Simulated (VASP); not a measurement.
# BAs (F-43m) in VASP: single point with HSE06

Aim: the single point of BAs with HSE06.

Program: VASP 6.6.1. These are calculated values, not measurements. Logs are shortened: lines on timing, memory, paths and dates and some standing lists are left out, and cuts for length are marked.

### 1 The cell of the first run

It takes space group F-43m (No. 216, cubic). Conventional cell: a = 4.768 Å, b = 4.768 Å, c = 4.768 Å, α = 90.00°, β = 90.00°, γ = 90.00°. B (site symmetry -43m) has 4 As at 2.06 Å within 2.7 Å. As (site symmetry -43m) has 4 B at 2.06 Å within 2.7 Å.

### 2 Single point, HSE06

Contents of POSCAR:

```
BAs
1.0
    0.0000000000      2.3839379011      2.3839379011
    2.3839379011      0.0000000000      2.3839379011
    2.3839379011      2.3839379011      0.0000000000
B As
1 1
Direct
    0.0000000000      0.0000000000      0.0000000000
    0.2500000000      0.2500000000      0.2500000000
```

Contents of INCAR.step1:

```
  PREC = Accurate
  ENCUT = 420
  EDIFF = 1E-5
  ISMEAR = 0
  SIGMA = 0.01
  LREAL = F
  LASPH = T
  NELM = 120
  ALGO = Normal
  ISIF = 2
  LWAVE = T
  LCHARG = F
  GGA = PE
  NBANDS = 11
  GGA_COMPAT = F
```

Contents of INCAR.step2:

```
  PREC = Accurate
  ENCUT = 420
  EDIFF = 1E-6
  ISMEAR = 0
  SIGMA = 0.01
  LREAL = F
  LASPH = T
  NELM = 120
  ALGO = Normal
  ISIF = 2
  LWAVE = F
  LCHARG = F
  GGA = PE
  LHFCALC = T
  HFSCREEN = 0.2079
  PRECFOCK = Normal
  ISTART = 1
  NBANDS = 11
  GGA_COMPAT = F
```

Contents of KPOINTS:

```
regular mesh
0
Gamma
  6 6 6
```

Potentials or basis: VASP PAW PBE potentials, release 64 (B, As).

Run with:

```console
cat potpaw_PBE.64/B/POTCAR potpaw_PBE.64/As/POTCAR > POTCAR
cp INCAR.step1 INCAR
mpirun -np 1 vasp_std > vasp.out
cp INCAR.step2 INCAR
mpirun -np 1 vasp_std > vasp.out
```

OUTCAR:

```text
PREC = Accurate
   ENCUT = 420
   EDIFF = 1E-6
   ISMEAR = 0
   LREAL = F
   LASPH = T
   NELM = 120
   ISIF = 2
   GGA = PE
   LHFCALC = T
   HFSCREEN = 0.2079
   PRECFOCK = Normal
   ISTART = 1

 ion  position               nearest neighbor table
   1  0.000  0.000  0.000-   2 2.06   2 2.06   2 2.06   2 2.06
   2  0.250  0.250  0.250-   1 2.06   1 2.06   1 2.06   1 2.06

  LATTYP: Found a face centered cubic cell.
 ALAT       =     4.7678758022

  Lattice vectors:

 A1 = (   0.0000000000,   2.3839379011,   2.3839379011)
 A2 = (   2.3839379011,   0.0000000000,   2.3839379011)
 A3 = (   2.3839379011,   2.3839379011,   0.0000000000)

Analysis of symmetry for initial positions (statically):
=====================================================================
 Subroutine PRICEL returns:
 Original cell was already a primitive cell.

 Routine SETGRP: Setting up the symmetry group for a
 face centered cubic supercell.

 Subroutine GETGRP returns: Found 24 space group operations
 (whereof 24 operations were pure point group operations)
 out of a pool of 48 trial point group operations.

The static configuration has the point symmetry T_d .

Analysis of symmetry for dynamics (positions and initial velocities):
=====================================================================
 Subroutine PRICEL returns:
 Original cell was already a primitive cell.

 Routine SETGRP: Setting up the symmetry group for a
 face centered cubic supercell.

 Subroutine GETGRP returns: Found 24 space group operations
 (whereof 24 operations were pure point group operations)
 out of a pool of 48 trial point group operations.

The dynamic configuration has the point symmetry T_d .

 Subroutine INISYM returns: Found 24 space group operations
 (whereof 24 operations are pure point group operations),
 and found     1 'primitive' translations

----------------------------------------------------------------------------------------

                                     Primitive cell

  volume of cell :      27.0966

  direct lattice vectors                    reciprocal lattice vectors
     0.000000000  2.383937901  2.383937901    -0.209737007  0.209737007  0.209737007
     2.383937901  0.000000000  2.383937901     0.209737007 -0.209737007  0.209737007
     2.383937901  2.383937901  0.000000000     0.209737007  0.209737007 -0.209737007

  length of vectors
     3.371397312  3.371397312  3.371397312     0.363275152  0.363275152  0.363275152

  position of ions in fractional coordinates (direct lattice)
     0.000000000  0.000000000  0.000000000
     0.250000000  0.250000000  0.250000000

  ion indices of the primitive-cell ions
   primitive index   ion index
                 1           1
                 2           2

----------------------------------------------------------------------------------------

 KPOINTS: regular mesh

Automatic generation of k-mesh.
 Grid dimensions read from file:
 generate k-points for:    6    6    6

 Generating k-lattice:

  Cartesian coordinates                     Fractional coordinates (reciprocal lattice)
    -0.034956168  0.034956168  0.034956168     0.166666667  0.000000000  0.000000000
     0.034956168 -0.034956168  0.034956168     0.000000000  0.166666667  0.000000000
     0.034956168  0.034956168 -0.034956168     0.000000000  0.000000000  0.166666667

  Length of vectors
     0.060545859  0.060545859  0.060545859

  Shift w.r.t. Gamma in fractional coordinates (k-lattice)
     0.000000000  0.000000000  0.000000000

 Subroutine IBZKPT returns following result:
 ===========================================

 Found     16 irreducible k-points:

 Following reciprocal coordinates:
            Coordinates               Weight
  0.000000  0.000000  0.000000      1.000000
  0.166667  0.000000  0.000000      8.000000
  0.333333  0.000000  0.000000      8.000000
  0.500000  0.000000  0.000000      4.000000
  0.166667  0.166667  0.000000      6.000000
  0.333333  0.166667  0.000000     24.000000
[... 8 lines left out ...]
 -0.333333  0.333333  0.166667     24.000000
 -0.333333  0.500000  0.166667     12.000000
   k-points           NKPTS =     16   k-points in BZ     NKDIM =    216   number of bands    NBANDS=     11
   number of dos      NEDOS =    301   number of ions     NIONS =      2
   total plane-waves  NPLWV =  13824
   dimension x,y,z NGX =    24 NGY =   24 NGZ =   24
   dimension x,y,z NGXF=    48 NGYF=   48 NGZF=   48
   ions per type =               1   1
   NGX,Y,Z   is equivalent  to a cutoff of  11.83, 11.83, 11.83 a.u.
   NGXF,Y,Z  is equivalent  to a cutoff of  23.67, 23.67, 23.67 a.u.
 SYSTEM =  unknown system
   PREC   = accura    normal or accurate (medium, high low for compatibility)
   ISTART =      1    job   : 0-new  1-cont  2-samecut
   ICHARG =      0    charge: 1-file 2-atom 10-const
   ISPIN  =      1    spin polarized calculation?
   LNONCOLLINEAR =      F non collinear calculations
   LSORBIT =      F    spin-orbit coupling
   LASPH  =      T    aspherical Exc in radial PAW
   ENCUT  =  420.0 eV  30.87 Ry    5.56 a.u.   5.63  5.63  5.63*2*pi/ulx,y,z
   NELM   =    120;   NELMIN=  2; NELMDL=  0     # of ELM steps
   EDIFF  = 0.1E-05   stopping-criterion for ELM
   LREAL  =      F    real-space projection
   EDIFFG = 0.1E-04   stopping-criterion for IOM
   NSW    =      0    number of steps for IOM
   IBRION =     -1    ionic relax: 0-MD 1-quasi-New 2-CG
   NFREE  =      0    steps in history (QN), initial steepest desc. (CG)
   ISIF   =      2    stress and relaxation
   ISYM   =      3    0-nonsym 1-usesym 2-fastsym
   POTIM  = 0.5000    time-step for ionic-motion
   TEBEG  =    0.0;   TEEND  =   0.0 temperature during run
   PSTRESS=    0.0 pullay stress
   NELECT =       8.0000    total number of electrons
   NUPDOWN=      -1.0000    fix difference up-down
   EMIN   =  10.00;   EMAX   =-10.00  energy-range for DOS
   EFERMI =   0.00;   METHOD = LEGACY
   ISMEAR =     0;   SIGMA  =   0.01  broadening in eV -4-tet -1-fermi 0-gaus
   EFERMI_NEDOS =   21; number of points for ismear=-14 and -15
   IALGO  =     38    algorithm
   IMIX   =      1    mixing-type and parameters
     AMIX     =   0.40;   BMIX     =  1.00
     AMIX_MAG =   1.60;   BMIX_MAG =  1.00
  volume/ion in A,a.u.               =      13.55        91.43
  Fermi-wavevector in a.u.,A,eV,Ry     =   1.090101  2.059991 16.168064  1.188319
  Thomas-Fermi vector in A             =   2.226318
   LORBIT       =      0    0 simple, 1 ext, 2 COOP (PROOUT), +10 PAW based schemes
   GGA     = PE    functional components
   LHFCALC =     T    Hartree Fock is set to
   PRECFOCK=normal    Normal, Fast or Accurate (Low or Medium for compatibility)
   ENCUT4O =  -1.0   cutoff for four orbital integrals eV
   NKREDX  =     1    reduce k-point grid by
   NKREDY  =     1    reduce k-point grid by
   NKREDZ  =     1    reduce k-point grid by
   AEXX    =    0.2500 exact exchange contribution
   HFSCREEN=    0.2079 screening length (either q_TF or 0.3 A-1)
   HFSCREENC=   0.2079 screening length for correlation (either q_TF or 0.3 A-1)
   ENCUTFOCK=  -1.0 apply spherical cutoff to Coloumb kernel
   IVDW    =     0    specifies the selected vdW correction
   LEPSILON=     F    determine dielectric tensor
   LRPA    =     F    only Hartree local field effects (RPA)
 non-spin polarized calculation
 Gauss-broadening in eV      SIGMA  =   0.01
  energy-cutoff  :      420.00
  volume of cell :       27.10
 maximum number of plane-waves:       544
 NGX is ok and might be reduce to    24

 number of electron       8.0000000 magnetization

 Free energy of the ion-electron system (eV)
  ---------------------------------------------------
  ext. energy  EPLUGINS =         0.00000000
  ---------------------------------------------------
  free energy    TOTEN  =       -13.24211806 eV

  energy without entropy =      -13.24211806  energy(sigma->0) =      -13.24211806

 E-fermi :   5.8254     XC(G=0):  -8.7793

 val. band max:        5.7782754274   @ k =   0.0000   0.0000   0.0000
 cond. band min:       7.7194888674   @ k =   0.3333   0.3333   0.0000
 fundamental gap:      1.9412134400
 Fermi energy:         5.8253782180

 k-point     1 :       0.0000    0.0000    0.0000
  band No.  band energies     occupation
      1     -11.2310      2.00000
      2       5.7783      2.00000
      3       5.7783      2.00000
      4       5.7783      2.00000
      5       9.8992      0.00000
      6       9.8992      0.00000
      7       9.8992      0.00000
      8      11.7340      0.00000
      9      16.4331      0.00000
     10      19.8526      0.00000
     11      19.8526      0.00000

 k-point     2 :       0.1667    0.0000    0.0000
  band No.  band energies     occupation
      1     -10.7287      2.00000
      2       2.5787      2.00000
      3       5.0504      2.00000
      4       5.0504      2.00000
      5      10.0027      0.00000
      6      10.8534      0.00000
      7      10.8534      0.00000
      8      13.6970      0.00000
      9      17.9518      0.00000
     10      18.1176      0.00000
     11      18.1176      0.00000

 k-point     3 :       0.3333    0.0000    0.0000
  band No.  band energies     occupation
      1      -9.3184      2.00000
      2      -1.6511      2.00000
      3       4.1243      2.00000
      4       4.1243      2.00000
      5       9.5558      0.00000
      6      11.5536      0.00000
      7      11.5536      0.00000
      8      15.7415      0.00000
      9      18.4895      0.00000
     10      18.9604      0.00000
     11      18.9604      0.00000
[... 155 lines left out ...]
 k-point    15 :      -0.3333    0.3333    0.1667
  band No.  band energies     occupation
      1      -6.9275      2.00000
      2      -3.1720      2.00000
      3      -0.1547      2.00000
      4       1.5589      2.00000
      5      11.0168      0.00000
      6      11.9932      0.00000
      7      14.5327      0.00000
      8      15.8799      0.00000
      9      17.2688      0.00000
     10      21.6564      0.00000
     11      23.6617      0.00000

 k-point    16 :      -0.3333    0.5000    0.1667
  band No.  band energies     occupation
      1      -6.3637      2.00000
      2      -3.3885      2.00000
      3       0.1386      2.00000
      4       0.3507      2.00000
      5      10.3727      0.00000
      6      10.6701      0.00000
      7      15.7158      0.00000
      8      15.9590      0.00000
      9      19.6387      0.00000
     10      23.0004      0.00000
     11      23.0232      0.00000

------------------------ aborting loop because EDIFF is reached ----------------------------------------

  FORCE on cell =-STRESS in cart. coord.  units (eV):
  Direction    XX          YY          ZZ          XY          YZ          ZX
  --------------------------------------------------------------------------------------
  -------------------------------------------------------------------------------------
  Total        0.0499747      0.0499747      0.0499747      0.0000000      0.0000000     -0.0000000
  in kB        2.9549207      2.9549207      2.9549207      0.0000000      0.0000000     -0.0000000
  external PRESSURE =       2.9549207 kB  Pullay stress =       0.0000000 kB

 VOLUME and BASIS-vectors are now :
 -----------------------------------------------------------------------------
  energy-cutoff  :      420.00
  volume of cell :       27.10
      direct lattice vectors                 reciprocal lattice vectors
     0.000000000  2.383937901  2.383937901    -0.209737007  0.209737007  0.209737007
     2.383937901  0.000000000  2.383937901     0.209737007 -0.209737007  0.209737007
     2.383937901  2.383937901  0.000000000     0.209737007  0.209737007 -0.209737007

 POSITION                                       TOTAL-FORCE (eV/Angst)
 -----------------------------------------------------------------------------------
      0.00000      0.00000      0.00000        -0.000000     -0.000000     -0.000000
      1.19197      1.19197      1.19197         0.000000      0.000000      0.000000
 -----------------------------------------------------------------------------------
    total drift:                               -0.000000      0.000000     -0.000000

  FREE ENERGIE OF THE ION-ELECTRON SYSTEM (eV)
  ---------------------------------------------------
  free  energy   TOTEN  =       -13.2421180631 eV

  energy  without entropy=      -13.2421180631  energy(sigma->0) =      -13.24211806
```

It took 6.8 min on 1 thread of Intel Xeon 8481C, shared host; peak memory 0.25 GiB.

What came out:

- Free energy: -13.2421 eV
- Pressure: 0.3 GPa
- Band gap on the k mesh: 1.94 eV (least direct gap 4.12 eV)

Caveat: the PAW data sets were made with another functional, which shifts forces and pressure a little. A k mesh can miss the band edges.
